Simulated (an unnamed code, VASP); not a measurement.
# One calculation of Ge, two programs

File INCAR:

```
SYSTEM = Ge
PREC = Accurate
ENCUT = 520
EDIFF = 1E-7
ISMEAR = 0
SIGMA = 0.15
LREAL = .FALSE.
LASPH = .TRUE.
NELM = 60
ALGO = Normal
ISIF = 2
LWAVE = .FALSE.
LCHARG = .FALSE.
GGA = PS
NBANDS = 21
```

KPOINTS

```
Automatic mesh
0
G
  18 18 10
  0 0 0
```

POSCAR

```
Ge
1.0
    1.4880529250     -2.5946896100      0.0000000000
    1.4880529250      2.5946896100      0.0000000000
    0.0000000000      0.0000000000      4.7275957900
Ge
2
Direct
    0.7821741359      0.2178258641      0.1865427982
    0.3334466300      0.6665533700      0.7500000000
```

Input for the unnamed code:

```yaml
crystal:
  lattice:
    - [1.488052925, -2.59468961, 0.0]
    - [1.488052925, 2.59468961, 0.0]
    - [0.0, 0.0, 4.72759579]
  atoms:
    - { symbol: Ge, position: [0.7821741359, 0.2178258641, 0.1865427982] }
    - { symbol: Ge, position: [0.33344663, 0.66655337, 0.75] }
basis:
  ecutwfc: 420
kpoints:
  mp_grid: { grid: [18, 18, 10] }
hamiltonian:
  xc: pbesol
scf:
  occupations: { method: gaussian, width: 0.15 }
output:
  forces: true
  stress: true
  eigenvalues: true
```

Alike in both runs: task single point; functional PBEsol; k mesh 18 × 18 × 10; occupations gaussian, width 0.15 eV; no spin polarisation.

|  | VASP | unnamed code |
| --- | --- | --- |
| version | VASP 6.6.1 | unnamed code |
| potentials or method | VASP PAW PBE potentials, release 64 (Ge_d) | scalar-relativistic, plane waves, PAW |
| plane-wave cutoff (eV) | 520 | 420 |
| valence electrons in the cell | 28 | 28 |

VASP gave:

```
gap on the k mesh at the Fermi level (eV)                     : none
pressure (GPa)                                                : 4.6
traceless stress, the component that is largest in VASP (GPa) : -4.82
rms of the force components (eV/Å)                            : 0.706
```

Q: What did the unnamed code give for the same quantities?

A: gap on the k mesh at the Fermi level (eV): none; pressure (GPa): 4.6; traceless stress, the component that is largest in VASP (GPa): -4.83; rms of the force components (eV/Å): 0.703.

VASP's potentials were made for PBE, not for PBEsol. Atom by atom the forces differ by 0.003 eV/Å (rms over components). A gap of «none» marks a metal or a gap that the smearing closes. The functional is the same, so the differences come from potentials, cutoffs and numerics.

Run times:

- unnamed code: 20 s of wall time on 1 thread of an Intel Xeon at 2.7 GHz, started by `dft run input.yaml --threads 1 --pin off --max-ram 2560MiB --backend cpu --events-out ev --progress --plain --runs-dir out`.

Each time is that of a single run on a shared host, so it is rough. A run may also have computed things that aren't shown. The unnamed code was a development build.
